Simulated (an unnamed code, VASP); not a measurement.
## Two plane-wave programs on Al

```
Al
1.0
     4.81110    0.00000    0.00000
    -2.40555    4.16654    0.00000
     0.00000    0.00000   29.34110
Al
12
Direct
  0.98315 0.39907 0.52872
  0.32379 0.05561 0.55556
  0.65047 0.71996 0.55514
  0.31838 0.38009 0.63598
  0.66015 0.05046 0.63596
  0.98885 0.70896 0.63237
  0.65909 0.37697 0.71795
  0.99027 0.04374 0.71578
  0.32183 0.70833 0.71782
  0.99135 0.37501 0.80057
  0.32651 0.04420 0.79948
  0.65589 0.70897 0.79946
```

Alike in both runs: task single point; functional PBE; k mesh 9 × 9 × 1; occupations methfessel-paxton of order 1, width 0.1 eV; no spin polarisation.

|  | VASP | unnamed code |
| --- | --- | --- |
| version | VASP 6.6.1 | unnamed code |
| potentials or method | VASP PAW PBE potentials, release 64 (Al) | scalar-relativistic, plane waves, PAW |
| plane-wave cutoff (eV) | 400 | 420 |
| valence electrons in the cell | 36 | 36 |

|  | VASP | unnamed code | unnamed code less VASP |
| --- | --- | --- | --- |
| gap on the k mesh at the Fermi level (eV) | none | none | - |
| rms of the force components (eV/Å) | 0.128 | 0.128 | +0.0001 |

Atom by atom the forces differ by 0.000 eV/Å (rms over components). A gap of «none» marks a metal or a gap that the smearing closes.

How long it took:

- unnamed code: 2.1 s of wall time on 1 NVIDIA H100 GPU, with 2 threads of an AMD EPYC 7R13 (Zen 3).

Each time is that of a single run on a host shared with other jobs, which can slow it. A time includes anything else that the run computed. The unnamed code was a development build. These times show the scale of the cost.
